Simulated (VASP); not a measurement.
Write the native input for VASP 6.6.1 that does the following.

```
Task                   : single point
Functional             : LDA
Potentials or basis    : VASP PAW LDA potentials, release 64 (Si, C, O, Ti_sv)
Cutoff                 : 520 eV
k mesh                 : 12 × 12 × 1
Occupations            : gaussian, width 0.04 eV
Spin                   : no spin polarisation
Dipole correction      : yes
Further INCAR settings : ALGO = Normal; EDIFF = 1e-06; NBANDS = 33; NELMDL = -8
```

The structure of Ti2SiC2O2 (an interface model) lies in POSCAR:

```
Ti2SiC2O2
1.0
    3.0216693945      0.0000000000      0.0000000000
   -1.5108346972      2.6168424575      0.0000000000
    0.0000000000      0.0000000000     22.4000000000
Si C O Ti
1 2 2 2
Direct
    0.3333333333      0.6666666667      0.3348698040
    0.6666666667      0.3333333333      0.3342634357
    0.6666666667      0.3333333333      0.5670675405
    0.0000000000      0.0000000000      0.4707843500
    0.3333333333      0.6666666667      0.6631067861
    0.3333333333      0.6666666667      0.5100357229
    0.0000000000      0.0000000000      0.6243366466
```

The input as run:

INCAR

```
SYSTEM = Ti2SiC2O2
ALGO = Normal ; DIPOL = 0.5 0.5 0.501
EDIFF = 1E-6 ; ENCUT = 520
GGA = CA ; GGA_COMPAT = .FALSE.
IDIPOL = 3 ; ISIF = 2
ISMEAR = 0 ; LASPH = .TRUE.
LCHARG = .FALSE. ; LDIPOL = .TRUE.
LREAL = .FALSE. ; LWAVE = .FALSE.
NBANDS = 33 ; NELM = 120
NELMDL = -8 ; PREC = Accurate
SIGMA = 0.04
```

KPOINTS

```
k-points
0
G
  12 12 1
  0 0 0
```

Potentials or basis: VASP PAW LDA potentials, release 64 (Si, C, O, Ti_sv).

Launch:

```bash
$ cat potpaw_LDA.64/Si/POTCAR potpaw_LDA.64/C/POTCAR potpaw_LDA.64/O/POTCAR potpaw_LDA.64/Ti_sv/POTCAR > POTCAR
$ mpirun -np 1 vasp_std > vasp.out
```

Results of the run:

| Property | Result |
| --- | --- |
| Largest force | 0.078 eV/Å |
| Band gap on the k mesh | 0.05 eV (least direct gap 0.58 eV) |

Wall time 6.4 min on 1 thread of Intel(R) Xeon(R) Processor (Emerald Rapids) (shared host), peak memory 0.31 GiB.
